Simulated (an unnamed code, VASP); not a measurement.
## YFeS2: VASP beside the unnamed code

```
S Y Fe
1.0
     0.00000    0.00000    5.00607
     6.45143    0.00000    0.00000
     3.22572    5.36316   -2.50304
S Y Fe
4 2 2
Direct
  0.86055 0.10361 0.21063
  0.64992 0.89639 0.78937
  0.13945 0.31424 0.78937
  0.35008 0.68576 0.21063
  0.27967 0.72033 0.55934
  0.72033 0.27967 0.44066
  0.00000 0.00000 0.00000
  0.50000 0.00000 0.00000
```

Alike in both runs: functional PBEsol; k mesh 4 × 4 × 4; occupations fermi-dirac, width 0.012 eV; no spin polarisation.

The unnamed code relaxed the structure, and its values are those at the end. VASP's run is a single point on that final structure, the one shown.

|  | VASP | unnamed code |
| --- | --- | --- |
| version | VASP 6.6.1 | unnamed code |
| potentials or method | VASP PAW PBE potentials, release 64 (S, Y_sv, Fe), cutoff 520 eV | PAW plane waves |
| valence electrons in the cell | 62 | 78 |

The unnamed code gave:

```
gap on the k mesh at the Fermi level (eV) : none
pressure (GPa)                            : 0.0
rms of the force components (eV/Å)        : 0.001
```

Q: Which values does VASP return?

A: gap on the k mesh at the Fermi level (eV): none; pressure (GPa): 0.3; rms of the force components (eV/Å): 0.034.

VASP's potentials were made for PBE, not for PBEsol. A gap of «none» marks a metal or a gap that the smearing closes. The functional is the same, so the differences come from potentials, cutoffs and numerics. VASP's potentials hold 62 valence electrons a cell and the unnamed code's 78, so a difference there can come from the potentials and not from the codes. The unnamed code's warnings: stress scf threshold loose, structure snapped to symmetry.
